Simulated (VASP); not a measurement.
Write the native input for VASP 6.6.1 that does the following.

- Task: single point
- Functional: BLYP
- Potentials or basis: VASP PAW PBE potentials, release 64 (Co)
- Cutoff: 520 eV
- k mesh: 14 × 14 × 8
- Occupations: fermi-dirac, width 0.1 eV
- Spin: no spin polarisation
- Dipole correction: no
- Further INCAR settings: ALGO = Normal; EDIFF = 1e-06; NBANDS = 16

The structure of Co lies in POSCAR:

```
Co
1.0
    2.4961330169      0.0000000000      0.0000000000
   -1.2480665084      2.1617146039      0.0000000000
    0.0000000000      0.0000000000      4.0155290719
Co
2
Direct
    0.3333333333      0.6666666667      0.2500000000
    0.6666666667      0.3333333333      0.7500000000
```

The input as run:

INCAR

```
  PREC = Accurate
  ENCUT = 520
  EDIFF = 1E-6
  ISMEAR = -1
  SIGMA = 0.1
  LREAL = F
  LASPH = T
  NELM = 100
  ALGO = Normal
  ISIF = 2
  LWAVE = F
  LCHARG = T
  GGA = B5
  ALDAX = 1.0
  AGGAX = 1.0
  AGGAC = 1.0
  ALDAC = 0.0
  LELF = T
  LVHAR = T
  NBANDS = 16
```

KPOINTS

```
regular mesh
0
Gamma
  14 14 8
```

Potentials or basis: VASP PAW PBE potentials, release 64 (Co).

The run is started by

```sh
$ cat potpaw_PBE.64/Co/POTCAR > POTCAR
$ mpirun -np 1 vasp_std > vasp.out
```

It gave:

```
Pressure               : -0.2 GPa
Band gap on the k mesh : zero (band 9 reaches 11.01 eV, above the bottom of band 10 at 9.56 eV)
```

Caveat: the PAW data sets were made with another functional, which shifts forces and pressure a little; the run has no spin polarisation.

Run time: 62 s on 1 thread of AMD EPYC 7R43 64-Core Processor (Zen 3), on a shared host, peak memory 0.12 GiB.
